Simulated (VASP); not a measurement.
AcSe: single point with PBE

AcSe:

```
CELL_PARAMETERS angstrom
3.84738 0.00000 0.00000
0.00000 3.84738 0.00000
0.00000 0.00000 3.84738
ATOMIC_POSITIONS crystal
Ac 0.00000 0.00000 0.00000
Se 0.50000 0.50000 0.50000
```

* Program: VASP 6.6.1
* Task: single point
* Functional: PBE
* Potentials or basis: VASP PAW PBE potentials, release 64 (Ac, Se)
* Cutoff: 400 eV
* k mesh: 10 × 10 × 10
* Occupations: gaussian, width 0.05 eV
* Spin: non-collinear spin, zero start, spin-orbit coupling
* Starting moments: [[0.0, 0.0, 0.0], [0.0, 0.0, 0.0]] μB
* Dipole correction: no
* k mesh for the DOS: 15 × 15 × 15
* Occupations for the DOS: tetrahedron
* Further INCAR settings: ALGO = Normal; EDIFF = 1e-06

```yaml
Net_moment: 0.00 μB per cell
Valence_electrons_inside_the_program's_atomic_spheres: Ac 8.41; Se 3.86
```

Moments on the atoms (μB; x, y, z):
```
Ac  0.00 0.00 0.00
Se  0.00 0.00 0.00
```

It took 11 min on 1 thread of AMD EPYC 7R13 (shared host), peak memory 0.38 GiB.
